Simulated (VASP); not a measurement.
# SnGe5 (P3m1) in VASP: notebook

The runs below take SnGe5 through single point, with r2SCAN, PBE.

All numbers are computed with VASP 6.6.1; they aren't measurements. Logs are shortened: lines on timing, memory, paths and dates and some standing lists are left out, and cuts for length are marked.

### Step 1. The cell of the first run

It takes space group P3m1 (No. 156, trigonal). The conventional cell has a = 4.139 Å, b = 4.139 Å, c = 10.073 Å, α = 90.00°, β = 90.00°, γ = 120.00°. Within 3.3 Å of Ge (site symmetry 3m) lie 3 Ge at 2.51 Å and 1 Sn at 2.65 Å. Within 3.3 Å of Ge (site symmetry 3m) lie 4 Ge at 2.46 to 2.51 Å. Ge (site symmetry 3m) has 1 Ge at 2.45 Å and 3 Sn at 2.58 Å within 3.2 Å. Within 3.3 Å of Ge (site symmetry 3m) lie 4 Ge at 2.46 to 2.51 Å. Ge (site symmetry 3m) has 4 Ge at 2.45 to 2.51 Å within 3.2 Å. Within 3.4 Å of Sn (site symmetry 3m) lie 4 Ge at 2.58 to 2.65 Å.

### Step 2. Single point, r2SCAN

POSCAR

```
SnGe5
1.0
    4.1392548904      0.0000000000      0.0000000000
   -2.0696274452      3.5846998878      0.0000000000
    0.0000000000      0.0000000000     10.0727189928
Ge Sn
5 1
Direct
    0.0000000000      0.0000000000     -0.0136609198
    0.6666666667      0.3333333333      0.6660040336
    0.3333333333      0.6666666667      0.3471035193
    0.6666666667      0.3333333333      0.9105677718
    0.3333333333      0.6666666667      0.5905532683
    0.0000000000      0.0000000000      0.2494323267
```

INCAR.step1

```
SYSTEM = SnGe5
ALGO     = Normal         ! electronic algorithm
EDIFF    = 1E-4           ! SCF threshold, eV
ENCUT    = 520            ! plane-wave cutoff, eV
GGA      = PE             ! functional
ISMEAR   = -1             ! smearing method
LASPH    = .TRUE.         ! aspherical terms in the spheres
LCHARG   = .FALSE.        ! write CHGCAR
LREAL    = .FALSE.        ! projectors in reciprocal space
LWAVE    = .TRUE.         ! write WAVECAR
NBANDS   = 51             ! bands
NELM     = 80             ! most SCF steps
PREC     = Accurate       ! precision mode
SIGMA    = 0.02           ! smearing width, eV
```

INCAR.step2

```
SYSTEM = SnGe5
ALGO     = Normal         ! electronic algorithm
EDIFF    = 1E-6           ! SCF threshold, eV
ENCUT    = 520            ! plane-wave cutoff, eV
ISIF     = 2              ! what is computed and relaxed
ISMEAR   = -1             ! smearing method
ISTART   = 1            
LASPH    = .TRUE.         ! aspherical terms in the spheres
LCHARG   = .FALSE.        ! write CHGCAR
LMIXTAU  = .TRUE.       
LREAL    = .FALSE.        ! projectors in reciprocal space
LWAVE    = .FALSE.        ! write WAVECAR
METAGGA  = R2SCAN         ! meta-GGA
NBANDS   = 51             ! bands
NELM     = 80             ! most SCF steps
PREC     = Accurate       ! precision mode
SIGMA    = 0.02           ! smearing width, eV
```

KPOINTS

```
k-points
0
G
  6 6 2
  0 0 0
```

Potentials or basis: VASP PAW PBE potentials, release 64 (Ge_d, Sn_d).

The run is started by

```sh
> cat potpaw_PBE.64/Ge_d/POTCAR potpaw_PBE.64/Sn_d/POTCAR > POTCAR
> cp INCAR.step1 INCAR
> mpirun -np 1 vasp_std > vasp.out
> cp INCAR.step2 INCAR
> mpirun -np 1 vasp_std > vasp.out
```

OUTCAR:

```text
SYSTEM = SnGe5
   EDIFF = 1E-6
   ENCUT = 520
   ISIF = 2
   ISMEAR = -1
   ISTART = 1
   LASPH = .TRUE.
   LREAL = .FALSE.
   METAGGA = R2SCAN
   NELM = 80
   PREC = Accurate

 ion  position               nearest neighbor table
   1  0.000  0.000  0.986-   4 2.51   4 2.51   4 2.51   6 2.65
   2  0.667  0.333  0.666-   4 2.46   5 2.51   5 2.51   5 2.51
   3  0.333  0.667  0.347-   5 2.45   6 2.58   6 2.58   6 2.58
   4  0.667  0.333  0.911-   2 2.46   1 2.51   1 2.51   1 2.51
   5  0.333  0.667  0.591-   3 2.45   2 2.51   2 2.51   2 2.51
   6  0.000  0.000  0.249-   3 2.58   3 2.58   3 2.58   1 2.65

  LATTYP: Found a hexagonal cell.
 ALAT       =     4.1392548904
 C/A-ratio  =     2.4334618813

  Lattice vectors:

 A1 = (   4.1392548904,   0.0000000000,   0.0000000000)
 A2 = (  -2.0696274452,   3.5846998878,   0.0000000000)
 A3 = (   0.0000000000,   0.0000000000,  10.0727189928)

Analysis of symmetry for initial positions (statically):
=====================================================================
 Subroutine PRICEL returns:
 Original cell was already a primitive cell.

 Routine SETGRP: Setting up the symmetry group for a
 hexagonal supercell.

 Subroutine GETGRP returns: Found  6 space group operations
 (whereof  6 operations were pure point group operations)
 out of a pool of 24 trial point group operations.

The static configuration has the point symmetry C_3v.

Analysis of symmetry for dynamics (positions and initial velocities):
=====================================================================
 Subroutine PRICEL returns:
 Original cell was already a primitive cell.

 Routine SETGRP: Setting up the symmetry group for a
 hexagonal supercell.

 Subroutine GETGRP returns: Found  6 space group operations
 (whereof  6 operations were pure point group operations)
 out of a pool of 24 trial point group operations.

The dynamic configuration has the point symmetry C_3v.

 Subroutine INISYM returns: Found  6 space group operations
 (whereof  6 operations are pure point group operations),
 and found     1 'primitive' translations

----------------------------------------------------------------------------------------

                                     Primitive cell

  volume of cell :     149.4589

  direct lattice vectors                    reciprocal lattice vectors
     4.139254890  0.000000000  0.000000000     0.241589375  0.139481690  0.000000000
    -2.069627445  3.584699888  0.000000000     0.000000000  0.278963381  0.000000000
     0.000000000  0.000000000 10.072718993     0.000000000  0.000000000  0.099278060

  length of vectors
     4.139254890  4.139254890 10.072718993     0.278963381  0.278963381  0.099278060

  position of ions in fractional coordinates (direct lattice)
     0.000000000  0.000000000  0.986339080
     0.666666667  0.333333333  0.666004034
     0.333333333  0.666666667  0.347103519
     0.666666667  0.333333333  0.910567772
     0.333333333  0.666666667  0.590553268
     0.000000000  0.000000000  0.249432327

  ion indices of the primitive-cell ions
   primitive index   ion index
                 1           1
                 2           2
                 3           3
                 4           4
                 5           5
                 6           6

----------------------------------------------------------------------------------------

 KPOINTS: k-points

Automatic generation of k-mesh.
 Grid dimensions read from file:
 generate k-points for:    6    6    2

 Generating k-lattice:

  Cartesian coordinates                     Fractional coordinates (reciprocal lattice)
     0.040264896  0.023246948  0.000000000     0.166666667 -0.000000000  0.000000000
     0.000000000  0.046493897  0.000000000     0.000000000  0.166666667  0.000000000
     0.000000000  0.000000000  0.049639030     0.000000000  0.000000000  0.500000000

  Length of vectors
     0.046493897  0.046493897  0.049639030

  Shift w.r.t. Gamma in fractional coordinates (k-lattice)
     0.000000000  0.000000000  0.000000000

 Subroutine IBZKPT returns following result:
 ===========================================

 Found     14 irreducible k-points:

 Following reciprocal coordinates:
            Coordinates               Weight
  0.000000  0.000000  0.000000      1.000000
  0.166667 -0.000000  0.000000      6.000000
  0.333333  0.000000  0.000000      6.000000
  0.500000  0.000000  0.000000      3.000000
  0.166667  0.166667  0.000000      6.000000
  0.333333  0.166667  0.000000     12.000000
  0.333333  0.333333  0.000000      2.000000
  0.000000  0.000000  0.500000      1.000000
  0.166667 -0.000000  0.500000      6.000000
  0.333333  0.000000  0.500000      6.000000
  0.500000  0.000000  0.500000      3.000000
  0.166667  0.166667  0.500000      6.000000
  0.333333  0.166667  0.500000     12.000000
  0.333333  0.333333  0.500000      2.000000
   k-points           NKPTS =     14   k-points in BZ     NKDIM =     14   number of bands    NBANDS=     51
   number of dos      NEDOS =    301   number of ions     NIONS =      6
   total plane-waves  NPLWV =  81920
   dimension x,y,z NGX =    32 NGY =   32 NGZ =   80
   dimension x,y,z NGXF=    64 NGYF=   64 NGZF=  160
   ions per type =               5   1
   NGX,Y,Z   is equivalent  to a cutoff of  12.85, 12.85, 13.20 a.u.
   NGXF,Y,Z  is equivalent  to a cutoff of  25.70, 25.70, 26.41 a.u.
 SYSTEM =  SnGe5
   PREC   = accura    normal or accurate (medium, high low for compatibility)
   ISTART =      1    job   : 0-new  1-cont  2-samecut
   ICHARG =      0    charge: 1-file 2-atom 10-const
   ISPIN  =      1    spin polarized calculation?
   LNONCOLLINEAR =      F non collinear calculations
   LSORBIT =      F    spin-orbit coupling
   LASPH  =      T    aspherical Exc in radial PAW
   ENCUT  =  520.0 eV  38.22 Ry    6.18 a.u.   7.70  7.70 18.73*2*pi/ulx,y,z
   NELM   =     80;   NELMIN=  2; NELMDL=  0     # of ELM steps
   EDIFF  = 0.1E-05   stopping-criterion for ELM
   LREAL  =      F    real-space projection
   EDIFFG = 0.1E-04   stopping-criterion for IOM
   NSW    =      0    number of steps for IOM
   IBRION =     -1    ionic relax: 0-MD 1-quasi-New 2-CG
   NFREE  =      0    steps in history (QN), initial steepest desc. (CG)
   ISIF   =      2    stress and relaxation
   ISYM   =      2    0-nonsym 1-usesym 2-fastsym
   POTIM  = 0.5000    time-step for ionic-motion
   TEBEG  =    0.0;   TEEND  =   0.0 temperature during run
   PSTRESS=    0.0 pullay stress
   NELECT =      84.0000    total number of electrons
   NUPDOWN=      -1.0000    fix difference up-down
   EMIN   =  10.00;   EMAX   =-10.00  energy-range for DOS
   EFERMI =   0.00;   METHOD = LEGACY
   ISMEAR =    -1;   SIGMA  =   0.02  broadening in eV -4-tet -1-fermi 0-gaus
   EFERMI_NEDOS =   21; number of points for ismear=-14 and -15
   IALGO  =     38    algorithm
   IMIX   =      4    mixing-type and parameters
     AMIX     =   0.40;   BMIX     =  1.00
     AMIX_MAG =   1.60;   BMIX_MAG =  1.00
  volume/ion in A,a.u.               =      24.91       168.10
  Fermi-wavevector in a.u.,A,eV,Ry     =   1.351017  2.553051 24.833979  1.825246
  Thomas-Fermi vector in A             =   2.478473
   LORBIT       =      0    0 simple, 1 ext, 2 COOP (PROOUT), +10 PAW based schemes
   METAGGA = R2SCAN    functional components
   LHFCALC =     F    Hartree Fock is set to
   AEXX    =    0.0000 exact exchange contribution
   IVDW    =     0    specifies the selected vdW correction
   LEPSILON=     F    determine dielectric tensor
   LRPA    =     F    only Hartree local field effects (RPA)
 non-spin polarized calculation
  energy-cutoff  :      520.00
  volume of cell :      149.46
 maximum number of plane-waves:      4063
 NGX is ok and might be reduce to    32
   NGX = 15   NGY = 15   NGZ = 37

 number of electron      84.0000022 magnetization

 Free energy of the ion-electron system (eV)
  ---------------------------------------------------
  ext. energy  EPLUGINS =         0.00000000
  ---------------------------------------------------
  free energy    TOTEN  =       -93.79485873 eV

  energy without entropy =      -93.79478166  energy(sigma->0) =      -93.79482020

 E-fermi :   4.8259     XC(G=0): -10.4790

 val. band max:        4.7344551260   @ k =   0.0000   0.0000   0.5000
 cond. band min:       4.9165880663   @ k =   0.0000   0.0000   0.0000
 fundamental gap:      0.1821329402
 Fermi energy:         4.8259404921

 k-point     1 :       0.0000    0.0000    0.0000
  band No.  band energies     occupation
      1     -20.7139      2.00000
      2     -20.7139      2.00000
      3     -20.7084      2.00000
      4     -20.7021      2.00000
      5     -20.7021      2.00000
      6     -20.6586      2.00000
[... 43 lines left out ...]
     50       8.5222      0.00000
     51       8.9292      0.00000

 k-point     2 :       0.1667   -0.0000    0.0000
  band No.  band energies     occupation
      1     -20.7303      2.00000
      2     -20.7217      2.00000
      3     -20.7091      2.00000
      4     -20.7090      2.00000
      5     -20.7010      2.00000
      6     -20.6498      2.00000
[... 43 lines left out ...]
     50       9.1019      0.00000
     51       9.3053      0.00000

 k-point     3 :       0.3333    0.0000    0.0000
  band No.  band energies     occupation
      1     -20.7424      2.00000
      2     -20.7300      2.00000
      3     -20.7197      2.00000
      4     -20.7074      2.00000
      5     -20.7047      2.00000
      6     -20.6543      2.00000
[... 43 lines left out ...]
     50       9.9986      0.00000
     51      10.4359      0.00000
[... 487 lines left out ...]
 k-point    13 :       0.3333    0.1667    0.5000
  band No.  band energies     occupation
      1     -20.7456      2.00000
      2     -20.7423      2.00000
      3     -20.7348      2.00000
      4     -20.7046      2.00000
      5     -20.6907      2.00000
      6     -20.6545      2.00000
[... 43 lines left out ...]
     50      10.0741      0.00000
     51      10.4477      0.00000

 k-point    14 :       0.3333    0.3333    0.5000
  band No.  band energies     occupation
      1     -20.7528      2.00000
      2     -20.7448      2.00000
      3     -20.7443      2.00000
      4     -20.7010      2.00000
      5     -20.6886      2.00000
      6     -20.6451      2.00000
[... 43 lines left out ...]
     50      10.5695      0.00000
     51      10.5893      0.00000

------------------------ aborting loop because EDIFF is reached ----------------------------------------

  FORCE on cell =-STRESS in cart. coord.  units (eV):
  Direction    XX          YY          ZZ          XY          YZ          ZX
  --------------------------------------------------------------------------------------
  -------------------------------------------------------------------------------------
  Total        0.0082826      0.0082826     -0.0052306     -0.0000000      0.0000000     -0.0000000
  in kB        0.0887887      0.0887887     -0.0560709     -0.0000000      0.0000000     -0.0000000
  external PRESSURE =       0.0405022 kB  Pullay stress =       0.0000000 kB

 VOLUME and BASIS-vectors are now :
 -----------------------------------------------------------------------------
  energy-cutoff  :      520.00
  volume of cell :      149.46
      direct lattice vectors                 reciprocal lattice vectors
     4.139254890  0.000000000  0.000000000     0.241589375  0.139481690  0.000000000
    -2.069627445  3.584699888  0.000000000     0.000000000  0.278963381  0.000000000
     0.000000000  0.000000000 10.072718993     0.000000000  0.000000000  0.099278060

 POSITION                                       TOTAL-FORCE (eV/Angst)
 -----------------------------------------------------------------------------------
      0.00000      0.00000      9.93512         0.000000      0.000000     -0.000182
      2.06963      1.19490      6.70847        -0.000000      0.000000     -0.010258
     -0.00000      2.38980      3.49628        -0.000000     -0.000000     -0.007524
      2.06963      1.19490      9.17189        -0.000000      0.000000      0.008231
     -0.00000      2.38980      5.94848         0.000000     -0.000000      0.009602
      0.00000      0.00000      2.51246         0.000000      0.000000      0.000131
 -----------------------------------------------------------------------------------
    total drift:                                0.000006     -0.000004      0.000155

  FREE ENERGIE OF THE ION-ELECTRON SYSTEM (eV)
  ---------------------------------------------------
  free  energy   TOTEN  =       -93.7948587340 eV

  energy  without entropy=      -93.7947816565  energy(sigma->0) =      -93.79482020
```

Wall time 6.3 min (1 thread of Intel Xeon 6975P-C, shared host); peak memory 0.34 GiB.

Results:

* Free energy: -93.7949 eV
* Pressure: 0.0 GPa
* Largest force: 0.010 eV/Å
* Band gap on the k mesh: zero (band 42 reaches 4.92 eV, above the bottom of band 43 at 4.73 eV)

Forces on the atoms (eV/Å):
```
Ge   0.000  0.000  0.000
Ge   0.000  0.000 -0.010
Ge   0.000  0.000 -0.008
Ge   0.000  0.000  0.008
Ge   0.000  0.000  0.010
Sn   0.000  0.000  0.000
```

Caveat: the PAW data sets were made with another functional, which shifts forces and pressure a little; spin-orbit coupling is left out, which moves the levels of the heavy elements.

### Step 3. Single point, r2SCAN (volume changed by +3%)

Changes to POSCAR since step 2:

```diff
@@ -2,5 +2,5 @@
 1.0
-    4.1392548904      0.0000000000      0.0000000000
-   -2.0696274452      3.5846998878      0.0000000000
-    0.0000000000      0.0000000000     10.0727189928
+    4.1802402776      0.0000000000      0.0000000000
+   -2.0901201388      3.6201942743      0.0000000000
+    0.0000000000      0.0000000000     10.1724553702
 Ge Sn
```

INCAR.step1

```
ALGO = Normal ; EDIFF = 1E-4
ENCUT = 520 ; GGA = PE
ISMEAR = -1 ; LASPH = True
LCHARG = False ; LREAL = False
LWAVE = True ; NBANDS = 51
NELM = 80 ; PREC = Accurate
SIGMA = 0.02
```

INCAR.step2

```
ALGO = Normal ; EDIFF = 1E-6
ENCUT = 520 ; ISIF = 2
ISMEAR = -1 ; ISTART = 1
LASPH = True ; LCHARG = False
LMIXTAU = True ; LREAL = False
LWAVE = False ; METAGGA = R2SCAN
NBANDS = 51 ; NELM = 80
PREC = Accurate ; SIGMA = 0.02
```

KPOINTS

```
k-points
0
Gamma
  6 6 2
```

Potentials or basis: VASP PAW PBE potentials, release 64 (Ge_d, Sn_d).

The run is started by

```sh
> cat potpaw_PBE.64/Ge_d/POTCAR potpaw_PBE.64/Sn_d/POTCAR > POTCAR
> cp INCAR.step1 INCAR
> mpirun -np 1 vasp_std > vasp.out
> cp INCAR.step2 INCAR
> mpirun -np 1 vasp_std > vasp.out
```

Wall time 6.9 min (1 thread of Intel Xeon 6975P-C, shared host); peak memory 0.35 GiB.

The run converged. Its results:

```yaml
Free_energy: -93.7714 eV
Pressure: -1.8 GPa
Largest_force: 0.053 eV/Å
Band_gap_on_the_k_mesh: zero (band 42 reaches 4.61 eV, above the bottom of band 43 at 4.40 eV)
```

Forces in eV/Å, atoms in the order of the input:
```
Ge   0.000  0.000  0.006
Ge   0.000  0.000  0.004
Ge   0.000  0.000 -0.040
Ge   0.000  0.000 -0.009
Ge   0.000  0.000 -0.015
Sn   0.000  0.000  0.053
```

Levels at points of the mesh, in eV from the Fermi level:
| k point | band 38 | band 39 | band 40 | band 41 | band 42 | band 43 | band 44 | band 45 | band 46 | band 47 |
| --- | --- | --- | --- | --- | --- | --- | --- | --- | --- | --- |
| (0.00, 0.00, 0.00) | -0.99 | -0.99 | -0.60 | -0.19 | 0.10 | 0.17 | 0.17 | 1.16 | 2.62 | 2.62 |
| (0.50, 0.00, 0.00) | -3.00 | -2.90 | -2.80 | -2.03 | -1.60 | 0.89 | 1.08 | 1.48 | 2.05 | 3.74 |
| (0.00, 0.00, 0.50) | -1.48 | -0.73 | -0.73 | -0.14 | -0.11 | -0.11 | 0.37 | 1.71 | 3.16 | 3.16 |
| (0.50, 0.00, 0.50) | -3.46 | -2.85 | -2.46 | -1.31 | -1.24 | 0.22 | 1.01 | 1.56 | 2.80 | 2.96 |

Caveat: the PAW data sets were made with another functional, which shifts forces and pressure a little; spin-orbit coupling is left out, which moves the levels of the heavy elements.

[end of part 1 of 2]
